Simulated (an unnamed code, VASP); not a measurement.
# One calculation of LaB, two programs

The input INCAR:

```
PREC = Accurate ; ENCUT = 520
EDIFF = 1E-6 ; ISMEAR = 0
SIGMA = 0.1 ; LREAL = False
LASPH = True ; NELM = 100
ALGO = Normal ; ISIF = 2
LWAVE = False ; LCHARG = False
GGA = PE ; NBANDS = 22
```

Contents of KPOINTS:

```
Automatic mesh
0
Gamma
  4 4 4
```

POSCAR

```
LaB
1.0
    0.0000000000      3.3722376700      3.3722376700
    3.3722376700      0.0000000000      3.3722376700
    3.3722376700      3.3722376700      0.0000000000
La B
2 2
Direct
    0.5000000000      0.5000000000      0.5000000000
    0.7500000000      0.7500000000      0.7500000000
    0.0000000000      0.0000000000      0.0000000000
    0.2500000000      0.2500000000      0.2500000000
```

Input for the unnamed code:

```yaml
crystal:
  lattice:
    - [0.0, 3.37223767, 3.37223767]
    - [3.37223767, 0.0, 3.37223767]
    - [3.37223767, 3.37223767, 0.0]
  atoms:
    - { symbol: La, position: [0.5, 0.5, 0.5] }
    - { symbol: La, position: [0.75, 0.75, 0.75] }
    - { symbol: B, position: [0.0, 0.0, 0.0] }
    - { symbol: B, position: [0.25, 0.25, 0.25] }
basis:
  ecutwfc: 420
kpoints:
  mp_grid: { grid: [4, 4, 4] }
hamiltonian:
  xc: pbe
scf:
  occupations: { method: gaussian, width: 0.1 }
  lower_state_search: "off"
output:
  forces: true
  stress: true
  eigenvalues: true
```

Change from the starting cell: species swapped into the NaTl type (Fd-3m, No. 227).

Alike in both runs: task single point; functional PBE; k mesh 4 × 4 × 4; occupations gaussian, width 0.1 eV; no spin polarisation.

|  | VASP | unnamed code |
| --- | --- | --- |
| version | VASP 6.6.1 | unnamed code |
| potentials or method | VASP PAW PBE potentials, release 64 (La, B) | scalar-relativistic, plane waves, PAW |
| plane-wave cutoff (eV) | 520 | 420 |
| valence electrons in the cell | 28 | 28 |

```csv
,VASP,unnamed code,unnamed code less VASP
gap on the k mesh at the Fermi level (eV),none,none,-
pressure (GPa),-0.1,0.0,+0.08
```

A gap of «none» marks a metal or a gap that the smearing closes. The functional is the same, so the differences come from potentials, cutoffs and numerics.

The k mesh is coarse, so the values compare programs but aren't converged. Neither program's run includes spin-orbit coupling.

Time and hardware:

- unnamed code: 2 s of wall time on 1 thread of an Arm Neoverse N1, started by `dft run input.yaml --threads 1 --pin off --max-ram 2560MiB --backend cpu --events-out ev --progress --plain --runs-dir out`.

Each time is that of a single run on a shared host, so it is rough. A time includes anything else that the run computed. The unnamed code was a development build. These times show the scale of the cost.
